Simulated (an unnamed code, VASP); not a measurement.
One calculation of Sn3Se, two programs

Contents of INCAR:

```
PREC = Accurate
ENCUT = 520
EDIFF = 1E-7
ISMEAR = 0
SIGMA = 0.15
LREAL = F
LASPH = T
NELM = 60
ALGO = Normal
ISIF = 2
LWAVE = F
LCHARG = F
GGA = PE
NBANDS = 32
```

File KPOINTS:

```
regular mesh
0
Gamma
  10 10 10
```

File POSCAR:

```
Sn3Se
1.0
    4.7527271798      0.0000000000      0.0000000000
    0.0000000000      4.7527271798      0.0000000000
    0.0000000000      0.0000000000      4.7527271798
Sn Se
3 1
Direct
    0.0000000000      0.5920524119      0.5000000000
    0.5000000000      0.0920524119      0.5000000000
    0.5000000000      0.5920524119      0.0000000000
    0.0000000000      0.0000000000      0.0000000000
```

Input for the unnamed code:

```yaml
crystal:
  lattice:
    - [4.7527271798, 0.0, 0.0]
    - [0.0, 4.7527271798, 0.0]
    - [0.0, 0.0, 4.7527271798]
  atoms:
    - { symbol: Sn, position: [0.0, 0.5920524119, 0.5] }
    - { symbol: Sn, position: [0.5, 0.0920524119, 0.5] }
    - { symbol: Sn, position: [0.5, 0.5920524119, 0.0] }
    - { symbol: Se, position: [0.0, 0.0, 0.0] }
basis:
  ecutwfc: 420
kpoints:
  mp_grid: { grid: [10, 10, 10] }
hamiltonian:
  xc: pbe
scf:
  occupations: { method: gaussian, width: 0.15 }
output:
  forces: true
  stress: true
  eigenvalues: true
```

Change from the starting cell: all Sn atoms moved +0.438 Å, as atom 1 along Cartesian [0 1 0].

Alike in both runs: task single point; functional PBE; k mesh 10 × 10 × 10; occupations gaussian, width 0.15 eV; no spin polarisation.

|  | VASP | unnamed code |
| --- | --- | --- |
| version | VASP 6.6.1 | unnamed code |
| potentials or method | VASP PAW PBE potentials, release 64 (Sn_d, Se) | scalar-relativistic, plane waves, PAW |
| plane-wave cutoff (eV) | 520 | 420 |
| valence electrons in the cell | 48 | 58 |

```csv
,VASP,unnamed code,unnamed code less VASP
gap on the k mesh at the Fermi level (eV),none,none,-
pressure (GPa),0.8,0.9,+0.04
"traceless stress, the component that is largest in VASP (GPa)",-0.83,-0.82,+0.005
rms of the force components (eV/Å),0.098,0.097,-0.0011
```

Atom by atom the forces differ by 0.001 eV/Å (rms over components). A gap of «none» marks a metal or a gap that the smearing closes. VASP's potentials hold 48 valence electrons a cell and the unnamed code's 58, so a difference there can come from the potentials and not from the codes.

Time and hardware:

- unnamed code: 35 s of wall time on 1 thread of an Intel Xeon Platinum 8259CL (Skylake/Cascade Lake), started by `dft run input.yaml --threads 1 --pin off --max-ram 2560MiB --backend cpu --events-out ev --progress --plain --runs-dir out`.

Each run was timed once on a host shared with other jobs, which can slow it. A run may also have computed things that aren't shown. The unnamed code was a development build. These times show the scale of the cost.
